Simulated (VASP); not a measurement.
A run of VASP 6.6.1:

File INCAR:

```
PREC = Accurate
ENCUT = 600
EDIFF = 1E-6
ISMEAR = 0
SIGMA = 0.05
LREAL = False
LASPH = True
NELM = 120
ALGO = Normal
ISIF = 2
LWAVE = False
LCHARG = False
GGA = PE
NBANDS = 26
GGA_COMPAT = False
```

File KPOINTS:

```
regular mesh
0
Gamma
  8 8 5
```

File POSCAR:

```
ZnO
1.0
    3.2499999987      0.0000000000      0.0000000000
   -1.6249999993      2.8145825611      0.0000000000
    0.0000000000      0.0000000000      5.1757580000
Zn O
2 2
Direct
    0.3333333333      0.6666666667     -0.0003467260
    0.6666666667      0.3333333333      0.4996532740
    0.3333333333      0.6666666667      0.3823467260
    0.6666666667      0.3333333333      0.8823467260
```

Potentials or basis: VASP PAW PBE potentials, release 64 (Zn, O).

Run with:

```bash
$ cat potpaw_PBE.64/Zn/POTCAR potpaw_PBE.64/O/POTCAR > POTCAR
$ mpirun -np 1 vasp_std > vasp.out
```

Hardware: 1 thread of Intel Xeon 8481C (shared host).

Estimate the wall time of this run.

Wall time 35 s on 1 thread of Intel Xeon 8481C, with other jobs on the host, peak memory 0.19 GiB. Counts: scf iterations 15, k points 30.
